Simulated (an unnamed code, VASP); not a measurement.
Given: the input of a run of VASP 6.6.1 on Te.

The input INCAR:

```
SYSTEM = Te
ALGO = Normal ; EDIFF = 1E-6
ENCUT = 520 ; GGA = PE
ISIF = 2 ; ISMEAR = -1
LASPH = .True. ; LCHARG = .False.
LREAL = .False. ; LWAVE = .False.
NBANDS = 20 ; NELM = 100
PREC = Accurate ; SIGMA = 0.05
```

The input KPOINTS:

```
k-points
0
Gamma
  9 6 3
  0 0 0
```

File POSCAR:

```
Te
1.0
    3.0668578220      0.0000000000      0.0000000000
    0.0000000000      4.6460867917      0.0000000000
    0.0000000000      0.0000000000      8.8021816731
Te
4
Direct
    0.5000000000      0.0125320000      0.5091860000
    0.5000000000      0.9874680000      0.0091860000
    0.5000000000      0.4547290000      0.2608140000
    0.5000000000      0.5452710000      0.7608140000
```

Potentials or basis: VASP PAW PBE potentials, release 64 (Te).

The run is started by

```sh
$ cat potpaw_PBE.64/Te/POTCAR > POTCAR
$ mpirun -np 1 vasp_std > vasp.out
```

Q: Translate it to the unnamed code. Potentials there: unnamed-code PAW.

A: As run (the cutoff follows the program's own potentials):

Contents of input.yaml:

```yaml
crystal:
  lattice:
    - [3.066857822, 0.0, 0.0]
    - [0.0, 4.6460867917, 0.0]
    - [0.0, 0.0, 8.8021816731]
  atoms:
    - { symbol: Te, position: [0.5, 0.012532, 0.509186] }
    - { symbol: Te, position: [0.5, 0.987468, 0.009186] }
    - { symbol: Te, position: [0.5, 0.454729, 0.260814] }
    - { symbol: Te, position: [0.5, 0.545271, 0.760814] }
hamiltonian:
  xc: pbe
  pseudopotentials: { kind: paw }
kpoints:
  mp_grid: { grid: [9, 6, 3] }
scf:
  occupations: { method: fermi_dirac, width: 0.05 }
output:
  forces: true
  stress: true
  eigenvalues: true
```

Potentials or basis: unnamed-code PAW.

Command:

```sh
$ dft run input.yaml --threads 2 --pin off --max-ram 5120MiB --backend cpu --events-out ev --progress --plain --runs-dir out
```

Both were run:

|  | VASP | unnamed code | unnamed code less VASP |
| --- | --- | --- | --- |
| gap on the k mesh at the Fermi level (eV) | none | none | - |
| pressure (GPa) | 3.6 | 3.6 | +0.03 |
| traceless stress, the component that is largest in VASP (GPa) | 0.91 | 0.92 | +0.007 |
| rms of the force components (eV/Å) | 0.096 | 0.096 | -0.0002 |

Atom by atom the forces differ by 0.001 eV/Å (rms over components). A gap of «none» marks a metal or a gap that the smearing closes. With one functional, cell and mesh, what is left measures potentials, basis and numerics. VASP's potentials hold 24 valence electrons a cell and the unnamed code's 64, so a difference there can come from the potentials and not from the codes.

Spin-orbit coupling is off throughout.

Cost of the runs:

|  | VASP | unnamed code |
| --- | --- | --- |
| wall time | not given | 7.7 s |
| run on | 1 core | 2 threads |
| processor | Intel Xeon 8259CL | Arm Neoverse V1 |
| launch command | `mpirun -np 1 vasp_std > vasp.out` | `dft run input.yaml --threads 2 --pin off --max-ram 5120MiB --backend cpu --events-out ev --progress --plain --runs-dir out` |

Each run was timed once on a shared host, so it is rough. A run may also have computed things that aren't shown. The unnamed code was a development build. These times show the scale of the cost.
